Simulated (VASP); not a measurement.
# Ge (Fd-3m) in VASP: single point with PBE

Aim: the single point of Ge with PBE.

Program: VASP 6.6.1. These are calculated values, not measurements. Logs are shortened: lines on timing, memory, paths and dates and some standing lists are left out, and cuts for length are marked.

**What was measured.**

From “Temperature-dependent photoluminescence in Ge: experiment and theory”, 2020, arxiv:2003.00143, for a bulk crystal of Ge at 0 K: band gap 0.744 eV (indirect).

How close the calculation comes is told below.

### 1 The cell of the first run

Symmetry: Fd-3m, No. 227, cubic system. The conventional cell has a = 5.761 Å, b = 5.761 Å, c = 5.761 Å, α = 90.00°, β = 90.00°, γ = 90.00°. Ge (site symmetry -43m) has 4 Ge at 2.49 Å within 3.3 Å.

### 2 Single point, PBE

INCAR reads:

```
ALGO = Normal ; EDIFF = 1E-6
ENCUT = 500 ; GGA = PE
GGA_COMPAT = False ; ISIF = 2
ISMEAR = 0 ; LASPH = True
LCHARG = False ; LREAL = False
LWAVE = False ; NBANDS = 51
NELM = 120 ; PREC = Accurate
SIGMA = 0.15
```

KPOINTS reads:

```
k-points
0
Gamma
  12 12 5
```

POSCAR reads:

```
Ge
1.0
    2.8805347711     -2.8805347711      0.0000000000
    2.8805347711      0.0000000000     -2.8805347711
    5.7610695423      5.7610695423      5.7610695423
Ge
6
Direct
    0.6666666667      0.6666666667      0.8333333333
    1.0000000000      0.0000000000      0.5000000000
    0.3333333333      0.3333333333      0.1666666667
    0.6666666667      0.6666666667      0.0833333333
    1.0000000000      0.0000000000      0.7500000000
    0.3333333333      0.3333333333      0.4166666667
```

Potentials or basis: VASP PAW PBE potentials, release 64 (Ge_d).

The run is started by

```sh
> cat potpaw_PBE.64/Ge_d/POTCAR > POTCAR
> mpirun -np 1 vasp_std > vasp.out
```

OUTCAR:

```text
EDIFF = 1E-6
   ENCUT = 500
   GGA = PE
   ISIF = 2
   ISMEAR = 0
   LASPH = True
   LREAL = False
   NELM = 120
   PREC = Accurate

 ion  position               nearest neighbor table
   1  0.667  0.667  0.833-   5 2.49   5 2.49   5 2.49   4 2.49
   2  0.000  0.000  0.500-   6 2.49   6 2.49   6 2.49   5 2.49
   3  0.333  0.333  0.167-   4 2.49   4 2.49   6 2.49   4 2.49
   4  0.667  0.667  0.083-   3 2.49   3 2.49   1 2.49   3 2.49
   5  0.000  0.000  0.750-   1 2.49   1 2.49   1 2.49   2 2.49
   6  0.333  0.333  0.417-   2 2.49   2 2.49   2 2.49   3 2.49

  LATTYP: Found a hexagonal cell.
 ALAT       =     4.0736913402
 C/A-ratio  =     2.4494897428

  Lattice vectors:

 A1 = (  -2.8805347711,   0.0000000000,   2.8805347711)
 A2 = (   2.8805347711,  -2.8805347711,   0.0000000000)
 A3 = (   5.7610695423,   5.7610695423,   5.7610695423)

Analysis of symmetry for initial positions (statically):
=====================================================================
 Subroutine PRICEL returns following result:

  LATTYP: Found a face centered cubic cell.
 ALAT       =     5.7610695420

  Lattice vectors:

 A1 = (  -2.8805347711,  -2.8805347708,   0.0000000003)
 A2 = (  -0.0000000000,  -2.8805347702,   2.8805347720)
 A3 = (  -2.8805347711,   0.0000000000,   2.8805347711)

   3 primitive cells build up your supercell.

 Routine SETGRP: Setting up the symmetry group for a
 hexagonal supercell.

 Subroutine GETGRP returns: Found 12 space group operations
 (whereof  6 operations were pure point group operations)
 out of a pool of 24 trial point group operations.

The static configuration has the point symmetry C_3v.
 The point group associated with its full space group is D_3d.

Analysis of symmetry for dynamics (positions and initial velocities):
=====================================================================
 Subroutine PRICEL returns following result:

  LATTYP: Found a face centered cubic cell.
 ALAT       =     5.7610695420

  Lattice vectors:

 A1 = (  -2.8805347711,  -2.8805347708,   0.0000000003)
 A2 = (  -0.0000000000,  -2.8805347702,   2.8805347720)
 A3 = (  -2.8805347711,   0.0000000000,   2.8805347711)

   3 primitive cells build up your supercell.

 Routine SETGRP: Setting up the symmetry group for a
 hexagonal supercell.

 Subroutine GETGRP returns: Found 12 space group operations
 (whereof  6 operations were pure point group operations)
 out of a pool of 24 trial point group operations.

The dynamic configuration has the point symmetry C_3v.
 The point group associated with its full space group is D_3d.

 Subroutine INISYM returns: Found 12 space group operations
 (whereof  6 operations are pure point group operations),
 and found     3 'primitive' translations

----------------------------------------------------------------------------------------

                                     Primitive cell

  volume of cell :      47.8024

  direct lattice vectors                    reciprocal lattice vectors
    -2.880534771 -2.880534771  0.000000000    -0.173578880 -0.173578880 -0.173578880
    -0.000000000 -2.880534770  2.880534772     0.173578880 -0.173578880  0.173578880
    -2.880534771  0.000000000  2.880534771    -0.173578880  0.173578880  0.173578880

  length of vectors
     4.073691340  4.073691340  4.073691340     0.300647440  0.300647440  0.300647440

  position of ions in fractional coordinates (direct lattice)
     0.500000000  0.500000000  0.500000000
     0.750000000  0.750000000  0.750000000

  ion indices of the primitive-cell ions
   primitive index   ion index
                 1           1
                 2           4

----------------------------------------------------------------------------------------

 KPOINTS: k-points

Automatic generation of k-mesh.
 Grid dimensions read from file:
 generate k-points for:   12   12    5

 Generating k-lattice:

  Cartesian coordinates                     Fractional coordinates (reciprocal lattice)
     0.009643271 -0.019286542  0.009643271     0.083333333  0.000000000  0.000000000
     0.009643271  0.009643271 -0.019286542     0.000000000  0.083333333  0.000000000
     0.011571925  0.011571925  0.011571925     0.000000000  0.000000000  0.200000000

  Length of vectors
     0.023621094  0.023621094  0.020043163

  Shift w.r.t. Gamma in fractional coordinates (k-lattice)
     0.000000000  0.000000000  0.000000000

 Subroutine IBZKPT returns following result:
 ===========================================

 Found     81 irreducible k-points:

 Following reciprocal coordinates:
            Coordinates               Weight
  0.000000  0.000000  0.000000      1.000000
  0.083333  0.000000  0.000000      6.000000
  0.166667  0.000000  0.000000      6.000000
  0.250000  0.000000  0.000000      6.000000
  0.333333  0.000000  0.000000      6.000000
  0.416667  0.000000  0.000000      6.000000
[... 16 lines left out ...]
  0.166667  0.000000  0.200000      6.000000
  0.166667  0.166667  0.200000      6.000000
 [... further k-points ...]
   k-points           NKPTS =     81   k-points in BZ     NKDIM =     81   number of bands    NBANDS=     51
   number of dos      NEDOS =    301   number of ions     NIONS =      6
   total plane-waves  NPLWV =  72000
   dimension x,y,z NGX =    30 NGY =   30 NGZ =   80
   dimension x,y,z NGXF=    60 NGYF=   60 NGZF=  160
   ions per type =               6
   NGX,Y,Z   is equivalent  to a cutoff of  12.24, 12.24, 13.33 a.u.
   NGXF,Y,Z  is equivalent  to a cutoff of  24.49, 24.49, 26.66 a.u.
 SYSTEM =  unknown system
   PREC   = accura    normal or accurate (medium, high low for compatibility)
   ISTART =      0    job   : 0-new  1-cont  2-samecut
   ICHARG =      2    charge: 1-file 2-atom 10-const
   ISPIN  =      1    spin polarized calculation?
   LNONCOLLINEAR =      F non collinear calculations
   LSORBIT =      F    spin-orbit coupling
   LASPH  =      T    aspherical Exc in radial PAW
   ENCUT  =  500.0 eV  36.75 Ry    6.06 a.u.   7.43  7.43 18.19*2*pi/ulx,y,z
   NELM   =    120;   NELMIN=  2; NELMDL= -5     # of ELM steps
   EDIFF  = 0.1E-05   stopping-criterion for ELM
   LREAL  =      F    real-space projection
   EDIFFG = 0.1E-04   stopping-criterion for IOM
   NSW    =      0    number of steps for IOM
   IBRION =     -1    ionic relax: 0-MD 1-quasi-New 2-CG
   NFREE  =      0    steps in history (QN), initial steepest desc. (CG)
   ISIF   =      2    stress and relaxation
   ISYM   =      2    0-nonsym 1-usesym 2-fastsym
   POTIM  = 0.5000    time-step for ionic-motion
   TEBEG  =    0.0;   TEEND  =   0.0 temperature during run
   PSTRESS=    0.0 pullay stress
   NELECT =      84.0000    total number of electrons
   NUPDOWN=      -1.0000    fix difference up-down
   EMIN   =  10.00;   EMAX   =-10.00  energy-range for DOS
   EFERMI =   0.00;   METHOD = LEGACY
   ISMEAR =     0;   SIGMA  =   0.15  broadening in eV -4-tet -1-fermi 0-gaus
   EFERMI_NEDOS =   21; number of points for ismear=-14 and -15
   IALGO  =     38    algorithm
   IMIX   =      4    mixing-type and parameters
     AMIX     =   0.40;   BMIX     =  1.00
     AMIX_MAG =   1.60;   BMIX_MAG =  1.00
  volume/ion in A,a.u.               =      23.90       161.29
  Fermi-wavevector in a.u.,A,eV,Ry     =   1.369760  2.588471 25.527818  1.876242
  Thomas-Fermi vector in A             =   2.495606
   LORBIT       =      0    0 simple, 1 ext, 2 COOP (PROOUT), +10 PAW based schemes
   GGA     = PE    functional components
   LHFCALC =     F    Hartree Fock is set to
   AEXX    =    0.0000 exact exchange contribution
   IVDW    =     0    specifies the selected vdW correction
   LEPSILON=     F    determine dielectric tensor
   LRPA    =     F    only Hartree local field effects (RPA)
 non-spin polarized calculation
 Gauss-broadening in eV      SIGMA  =   0.15
  energy-cutoff  :      500.00
  volume of cell :      143.41
 maximum number of plane-waves:      3679
 NGX is ok and might be reduce to    30

 number of electron      83.9999935 magnetization

 Free energy of the ion-electron system (eV)
  ---------------------------------------------------
  ext. energy  EPLUGINS =         0.00000000
  ---------------------------------------------------
  free energy    TOTEN  =       -27.10984083 eV

  energy without entropy =      -27.10719193  energy(sigma->0) =      -27.10851638

 E-fermi :   4.4849     XC(G=0):  -9.6704

 val. band max:        4.4773571838   @ k =   0.0000   0.0000   0.0000
 cond. band min:       4.5112786214   @ k =   0.0000   0.0000   0.4000
 fundamental gap:      0.0339214377
 Fermi energy:         4.4848826297

 k-point     1 :       0.0000    0.0000    0.0000
  band No.  band energies     occupation
      1     -20.2883      2.00000
      2     -20.2883      2.00000
      3     -20.2883      2.00000
      4     -20.2883      2.00000
      5     -20.2693      2.00000
      6     -20.2691      2.00000
[... 43 lines left out ...]
     50       8.2005      0.00000
     51       8.2005      0.00000

 k-point     2 :       0.0833    0.0000    0.0000
  band No.  band energies     occupation
      1     -20.2937      2.00000
      2     -20.2918      2.00000
      3     -20.2906      2.00000
      4     -20.2873      2.00000
      5     -20.2730      2.00000
      6     -20.2715      2.00000
[... 43 lines left out ...]
     50       8.1822      0.00000
     51       8.3249      0.00000

 k-point     3 :       0.1667    0.0000    0.0000
  band No.  band energies     occupation
      1     -20.2994      2.00000
      2     -20.2981      2.00000
      3     -20.2956      2.00000
      4     -20.2893      2.00000
      5     -20.2800      2.00000
      6     -20.2765      2.00000
[... 43 lines left out ...]
     50       8.5537      0.00000
     51       8.6013      0.00000
[... 1027 lines left out ...]
 k-point    23 :       0.1667    0.0000    0.2000
  band No.  band energies     occupation
      1     -20.3025      2.00000
      2     -20.2962      2.00000
      3     -20.2939      2.00000
      4     -20.2860      2.00000
      5     -20.2800      2.00000
      6     -20.2793      2.00000
[... 43 lines left out ...]
     50       8.4845      0.00000
     51       8.8786      0.00000

 k-point    24 :       0.1667    0.1667    0.2000
  band No.  band energies     occupation
      1     -20.3033      2.00000
      2     -20.2934      2.00000
      3     -20.2921      2.00000
      4     -20.2921      2.00000
      5     -20.2791      2.00000
      6     -20.2761      2.00000
[... 43 lines left out ...]
     50       8.4177      0.00000
     51       8.4723      0.00000

 [... further k-points ...]

------------------------ aborting loop because EDIFF is reached ----------------------------------------

  FORCE on cell =-STRESS in cart. coord.  units (eV):
  Direction    XX          YY          ZZ          XY          YZ          ZX
  --------------------------------------------------------------------------------------
  -------------------------------------------------------------------------------------
  Total       -0.0728028     -0.0728028     -0.0728028     -0.0050006     -0.0050006     -0.0050006
  in kB       -0.8133698     -0.8133698     -0.8133698     -0.0558684     -0.0558684     -0.0558684
  external PRESSURE =      -0.8133698 kB  Pullay stress =       0.0000000 kB

 VOLUME and BASIS-vectors are now :
 -----------------------------------------------------------------------------
  energy-cutoff  :      500.00
  volume of cell :      143.41
      direct lattice vectors                 reciprocal lattice vectors
     2.880534771 -2.880534771  0.000000000     0.115719253 -0.231438507  0.115719253
     2.880534771  0.000000000 -2.880534771     0.115719253  0.115719253 -0.231438507
     5.761069542  5.761069542  5.761069542     0.057859627  0.057859627  0.057859627

 POSITION                                       TOTAL-FORCE (eV/Angst)
 -----------------------------------------------------------------------------------
      8.64160      2.88053      2.88053        -0.001679     -0.001679     -0.001679
      2.88053      2.88053      2.88053        -0.001679     -0.001679     -0.001679
      2.88053      0.00000      0.00000        -0.001679     -0.001679     -0.001679
      4.32080     -1.44027     -1.44027         0.001679      0.001679      0.001679
      4.32080      4.32080      4.32080         0.001679      0.001679      0.001679
      4.32080      1.44027      1.44027         0.001679      0.001679      0.001679
 -----------------------------------------------------------------------------------
    total drift:                                0.000000      0.000000      0.000000

  FREE ENERGIE OF THE ION-ELECTRON SYSTEM (eV)
  ---------------------------------------------------
  free  energy   TOTEN  =       -27.1098408321 eV

  energy  without entropy=      -27.1071919341  energy(sigma->0) =      -27.10851638
```

Run time: 6.8 min. Hardware: 1 thread of Intel Xeon Platinum 8259CL at 2.50GHz (Skylake/Cascade Lake), shared host; peak memory 0.5 GiB.

Results:

- Free energy: -27.1098 eV
- Pressure: -0.1 GPa
- Band gap on the k mesh: zero (filled and empty bands touch)

Caveat: semilocal functionals underestimate gaps, and a narrow one can read as zero.

### 3 Comparison with measurements

Step 2. A measured gap of Ge is 0.744 eV (indirect; 0 K; “Temperature-dependent photoluminescence in Ge: experiment and theory”, 2020, arxiv:2003.00143); the calculated 0.00 eV misses it by -0.74 eV. 3 values of this kind are on record (0.666 to 0.807 eV); this one was drawn at random among those near their median. Spin-orbit coupling on Ge is left out. The value is that of PBE on a finite k mesh, which can miss the band edges, without temperature or zero-point motion. Semilocal functionals fall short of measured gaps as a rule.

The gap in the log of VASP goes by the Fermi energy; the results here count the filled bands.